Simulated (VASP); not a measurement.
# ScAl (Pm-3m) in VASP: a series of runs

Runs on ScAl. Level: LDA. Tasks: relaxation of cell and atoms, single point.

Program: VASP 6.6.1. These are calculated values, not measurements. Logs are shortened: lines on timing, memory, paths and dates and some standing lists are left out, and cuts for length are marked.

## Step 1: The cell of the first run

The structure is cubic, space group Pm-3m (No. 221). Conventional cell: a = 3.310 Å, b = 3.310 Å, c = 3.310 Å, α = 90.00°, β = 90.00°, γ = 90.00°. Within 3.8 Å of Sc (site symmetry m-3m) lie 8 Al at 2.87 Å and 6 Sc at 3.31 Å. Al (site symmetry m-3m) has 8 Sc at 2.87 Å and 6 Al at 3.31 Å within 3.8 Å.

## Step 2: Relaxation of cell and atoms, LDA, target pressure 5 GPa, at which the enthalpy is minimised

INCAR reads:

```
  ALGO = Normal
  EDIFF = 1E-7
  EDIFFG = -0.001
  ENCUT = 500
  GGA = CA
  GGA_COMPAT = F
  IBRION = 2
  ISIF = 3
  ISMEAR = -1
  LASPH = T
  LCHARG = F
  LREAL = F
  LWAVE = F
  NELM = 120
  NELMIN = 4
  NSW = 80
  PREC = Accurate
  PSTRESS = 50.0
  SIGMA = 0.15
```

KPOINTS reads:

```
k-points
0
Gamma
  12 12 12
```

POSCAR reads:

```
ScAl
1.0
    3.3103785501      0.0000000000      0.0000000000
    0.0000000000      3.3103785501      0.0000000000
    0.0000000000      0.0000000000      3.3103785501
Sc Al
1 1
Direct
    0.5000000000      0.5000000000      0.5000000000
    0.0000000000      0.0000000000      0.0000000000
```

Potentials or basis: VASP PAW LDA potentials, release 64 (Sc_sv, Al).

On the command line:

```console
$ cat potpaw_LDA.64/Sc_sv/POTCAR potpaw_LDA.64/Al/POTCAR > POTCAR
$ mpirun -np 1 vasp_std > vasp.out
```

OUTCAR:

```text
EDIFF = 1E-7
   EDIFFG = -0.001
   ENCUT = 500
   GGA = CA
   IBRION = 2
   ISIF = 3
   ISMEAR = -1
   LASPH = T
   LREAL = F
   NELM = 120
   NELMIN = 4
   NSW = 80
   PREC = Accurate
   PSTRESS = 50.0

 ion  position               nearest neighbor table
   1  0.500  0.500  0.500-   2 2.87   2 2.87   2 2.87   2 2.87   2 2.87   2 2.87   2 2.87   2 2.87

   2  0.000  0.000  0.000-   1 2.87   1 2.87   1 2.87   1 2.87   1 2.87   1 2.87   1 2.87   1 2.87

  LATTYP: Found a simple cubic cell.
 ALAT       =     3.3103785501

  Lattice vectors:

 A1 = (   3.3103785501,   0.0000000000,   0.0000000000)
 A2 = (   0.0000000000,   3.3103785501,   0.0000000000)
 A3 = (   0.0000000000,   0.0000000000,   3.3103785501)

Analysis of symmetry for initial positions (statically):
=====================================================================
 Subroutine PRICEL returns:
 Original cell was already a primitive cell.

 Routine SETGRP: Setting up the symmetry group for a
 simple cubic supercell.

 Subroutine GETGRP returns: Found 48 space group operations
 (whereof 48 operations were pure point group operations)
 out of a pool of 48 trial point group operations.

The static configuration has the point symmetry O_h .

Analysis of symmetry for dynamics (positions and initial velocities):
=====================================================================
 Subroutine PRICEL returns:
 Original cell was already a primitive cell.

 Routine SETGRP: Setting up the symmetry group for a
 simple cubic supercell.

 Subroutine GETGRP returns: Found 48 space group operations
 (whereof 48 operations were pure point group operations)
 out of a pool of 48 trial point group operations.

The dynamic configuration has the point symmetry O_h .

 Subroutine INISYM returns: Found 48 space group operations
 (whereof 48 operations are pure point group operations),
 and found     1 'primitive' translations

----------------------------------------------------------------------------------------

                                     Primitive cell

  volume of cell :      36.2771

  direct lattice vectors                    reciprocal lattice vectors
     3.310378550  0.000000000  0.000000000     0.302080256  0.000000000  0.000000000
     0.000000000  3.310378550  0.000000000     0.000000000  0.302080256  0.000000000
     0.000000000  0.000000000  3.310378550     0.000000000  0.000000000  0.302080256

  length of vectors
     3.310378550  3.310378550  3.310378550     0.302080256  0.302080256  0.302080256

  position of ions in fractional coordinates (direct lattice)
     0.500000000  0.500000000  0.500000000
     0.000000000  0.000000000  0.000000000

  ion indices of the primitive-cell ions
   primitive index   ion index
                 1           1
                 2           2

----------------------------------------------------------------------------------------

 KPOINTS: k-points

Automatic generation of k-mesh.
 Grid dimensions read from file:
 generate k-points for:   12   12   12

 Generating k-lattice:

  Cartesian coordinates                     Fractional coordinates (reciprocal lattice)
     0.025173355  0.000000000  0.000000000     0.083333333  0.000000000  0.000000000
     0.000000000  0.025173355  0.000000000     0.000000000  0.083333333  0.000000000
     0.000000000  0.000000000  0.025173355     0.000000000  0.000000000  0.083333333

  Length of vectors
     0.025173355  0.025173355  0.025173355

  Shift w.r.t. Gamma in fractional coordinates (k-lattice)
     0.000000000  0.000000000  0.000000000

 Subroutine IBZKPT returns following result:
 ===========================================

 Found     84 irreducible k-points:

 Following reciprocal coordinates:
            Coordinates               Weight
  0.000000  0.000000  0.000000      1.000000
  0.083333  0.000000  0.000000      6.000000
  0.166667  0.000000  0.000000      6.000000
  0.250000  0.000000  0.000000      6.000000
  0.333333  0.000000  0.000000      6.000000
  0.416667  0.000000  0.000000      6.000000
[... 16 lines left out ...]
  0.333333  0.333333  0.000000     12.000000
  0.416667  0.333333  0.000000     24.000000
 [... further k-points ...]
   k-points           NKPTS =     84   k-points in BZ     NKDIM =     84   number of bands    NBANDS=     11
   number of dos      NEDOS =    301   number of ions     NIONS =      2
   total plane-waves  NPLWV =  13824
   dimension x,y,z NGX =    24 NGY =   24 NGZ =   24
   dimension x,y,z NGXF=    48 NGYF=   48 NGZF=   48
   ions per type =               1   1
   NGX,Y,Z   is equivalent  to a cutoff of  12.05, 12.05, 12.05 a.u.
   NGXF,Y,Z  is equivalent  to a cutoff of  24.11, 24.11, 24.11 a.u.
 SYSTEM =  unknown system
   PREC   = accura    normal or accurate (medium, high low for compatibility)
   ISTART =      0    job   : 0-new  1-cont  2-samecut
   ICHARG =      2    charge: 1-file 2-atom 10-const
   ISPIN  =      1    spin polarized calculation?
   LNONCOLLINEAR =      F non collinear calculations
   LSORBIT =      F    spin-orbit coupling
   LASPH  =      T    aspherical Exc in radial PAW
   ENCUT  =  500.0 eV  36.75 Ry    6.06 a.u.   6.04  6.04  6.04*2*pi/ulx,y,z
   NELM   =    120;   NELMIN=  4; NELMDL= -5     # of ELM steps
   EDIFF  = 0.1E-06   stopping-criterion for ELM
   LREAL  =      F    real-space projection
   EDIFFG = -.1E-02   stopping-criterion for IOM
   NSW    =     80    number of steps for IOM
   IBRION =      2    ionic relax: 0-MD 1-quasi-New 2-CG
   NFREE  =      1    steps in history (QN), initial steepest desc. (CG)
   ISIF   =      3    stress and relaxation
   ISYM   =      2    0-nonsym 1-usesym 2-fastsym
   POTIM  = 0.5000    time-step for ionic-motion
   TEBEG  =    0.0;   TEEND  =   0.0 temperature during run
   PSTRESS=   50.0 pullay stress
   NELECT =      14.0000    total number of electrons
   NUPDOWN=      -1.0000    fix difference up-down
   EMIN   =  10.00;   EMAX   =-10.00  energy-range for DOS
   EFERMI =   0.00;   METHOD = LEGACY
   ISMEAR =    -1;   SIGMA  =   0.15  broadening in eV -4-tet -1-fermi 0-gaus
   EFERMI_NEDOS =   21; number of points for ismear=-14 and -15
   IALGO  =     38    algorithm
   IMIX   =      4    mixing-type and parameters
     AMIX     =   0.40;   BMIX     =  1.00
     AMIX_MAG =   1.60;   BMIX_MAG =  1.00
  volume/ion in A,a.u.               =      18.14       122.41
  Fermi-wavevector in a.u.,A,eV,Ry     =   1.191900  2.252365 19.328788  1.420626
  Thomas-Fermi vector in A             =   2.327951
   LORBIT       =      0    0 simple, 1 ext, 2 COOP (PROOUT), +10 PAW based schemes
   GGA     = CA    functional components
   LHFCALC =     F    Hartree Fock is set to
   AEXX    =    0.0000 exact exchange contribution
   IVDW    =     0    specifies the selected vdW correction
   LEPSILON=     F    determine dielectric tensor
   LRPA    =     F    only Hartree local field effects (RPA)
 conjugate gradient relaxation of ions
 non-spin polarized calculation
  energy-cutoff  :      500.00
  volume of cell :       36.28
 maximum number of plane-waves:       940
   NGX = 13   NGY = 13   NGZ = 13

--------------------------------------- Ionic step        1  -------------------------------------------

 number of electron      13.9999996 magnetization

 Free energy of the ion-electron system (eV)
  ---------------------------------------------------
  ext. energy  EPLUGINS =         0.00000000
  ---------------------------------------------------
  free energy    TOTEN  =       -11.92161369 eV

  energy without entropy =      -11.84881620  energy(sigma->0) =      -11.88521494

------------------------ aborting loop because EDIFF is reached ----------------------------------------

  FORCE on cell =-STRESS in cart. coord.  units (eV):
  Direction    XX          YY          ZZ          XY          YZ          ZX
  --------------------------------------------------------------------------------------
  -------------------------------------------------------------------------------------
  Total        0.0437038      0.0437038      0.0437038     -0.0000000     -0.0000000      0.0000000
  in kB        1.9301759      1.9301759      1.9301759     -0.0000000     -0.0000000      0.0000000
  external PRESSURE =     -48.0698241 kB  Pullay stress =      50.0000000 kB
[... 61 lines left out ...]
  enthalpy is  TOTEN    =       -10.8071460723 eV   P V=        1.0452722181

--------------------------------------- Ionic step        3  -------------------------------------------

 number of electron      13.9999998 magnetization

 Free energy of the ion-electron system (eV)
  ---------------------------------------------------
  ext. energy  EPLUGINS =         0.00000000
  ---------------------------------------------------
  free energy    TOTEN  =       -11.89399436 eV

  energy without entropy =      -11.82727443  energy(sigma->0) =      -11.86063440

 E-fermi :   6.6348     XC(G=0): -10.9644

 val. band max:        6.6004622741   @ k =   0.4167   0.4167   0.0833
 cond. band min:       6.6467570957   @ k =   0.5000   0.5000   0.5000
 fundamental gap:      0.0462948216
 Fermi energy:         6.6348365274

 k-point     1 :       0.0000    0.0000    0.0000
  band No.  band energies     occupation
      1     -41.8743      2.00000
      2     -20.7963      2.00000
      3     -20.7963      2.00000
      4     -20.7963      2.00000
      5      -2.1334      2.00000
      6       5.8125      1.99171
      7       5.8125      1.99171
      8       9.6419      0.00000
      9       9.6419      0.00000
     10       9.6419      0.00000
     11      10.8783      0.00000
[... 309 lines left out ...]
 k-point    24 :       0.4167    0.3333    0.0000
  band No.  band energies     occupation
      1     -41.8328      2.00000
      2     -21.0187      2.00000
      3     -20.9648      2.00000
      4     -20.7550      2.00000
      5       1.2398      2.00000
      6       3.8948      2.00000
      7       5.2941      1.99974
      8       6.9643      0.20014
      9       8.1071      0.00011
     10       8.5730      0.00000
     11      10.7234      0.00000

 [... further k-points ...]

------------------------ aborting loop because EDIFF is reached ----------------------------------------

  FORCE on cell =-STRESS in cart. coord.  units (eV):
  Direction    XX          YY          ZZ          XY          YZ          ZX
  --------------------------------------------------------------------------------------
  -------------------------------------------------------------------------------------
  Total        1.0775290      1.0775290      1.0775290      0.0000000      0.0000000     -0.0000000
  in kB       50.0369341     50.0369341     50.0369341      0.0000000      0.0000000     -0.0000000
  external PRESSURE =       0.0369341 kB  Pullay stress =      50.0000000 kB
[... 17 lines left out ...]
  FREE ENERGIE OF THE ION-ELECTRON SYSTEM (eV)
  ---------------------------------------------------
  free  energy   TOTEN  =       -11.8939943635 eV

  energy  without entropy=      -11.8272744311  energy(sigma->0) =      -11.86063440

  enthalpy is  TOTEN    =       -10.8172607345 eV   P V=        1.0767336290

 reached required accuracy - stopping structural energy minimisation
```

Wall time 36 s (1 thread of Intel Xeon 8481C, shared host); peak memory 0.16 GiB.

Results:

| Item | Value |
| --- | --- |
| Free energy | -11.8940 eV |
| Relaxed volume | 17.25 Å³/atom |
| Relaxed cell | a = 3.255 Å, b = 3.255 Å, c = 3.255 Å, α = 90.00°, β = 90.00°, γ = 90.00° |
| Space group after relaxing (to 0.1 Å) | Pm-3m (No. 221) |
| Energy change on relaxing (the run minimises the enthalpy) | +13.8 meV/atom |
| Ionic steps | 3 |
| Pressure after relaxing | 5.0 GPa |
| Band gap on the k mesh | zero (bands 7 and 8 overlap by 1.16 eV) |

Step by step:
| step | energy change (eV) | largest force (eV/Å) | pressure (GPa) | volume (Å³) |
| --- | --- | --- | --- | --- |
| 1 | 0.0000 | 0.0000 | 0.19 | 36.28 |
| 2 | 0.0692 | 0.0000 | 8.30 | 33.49 |
| 3 | 0.0276 | 0.0000 | 5.00 | 34.50 |

Final structure:
```
Sc Al
1.0
     3.25549    0.00000    0.00000
     0.00000    3.25549    0.00000
     0.00000    0.00000    3.25549
Sc Al
1 1
Direct
  0.50000 0.50000 0.50000
  0.00000 0.00000 0.00000
```

Caveat: the cell is relaxed towards a set pressure, so the run minimises the enthalpy, not the energy.

[end of part 1 of 2]

The gap in the log of VASP goes by the Fermi energy; the results here count the filled bands.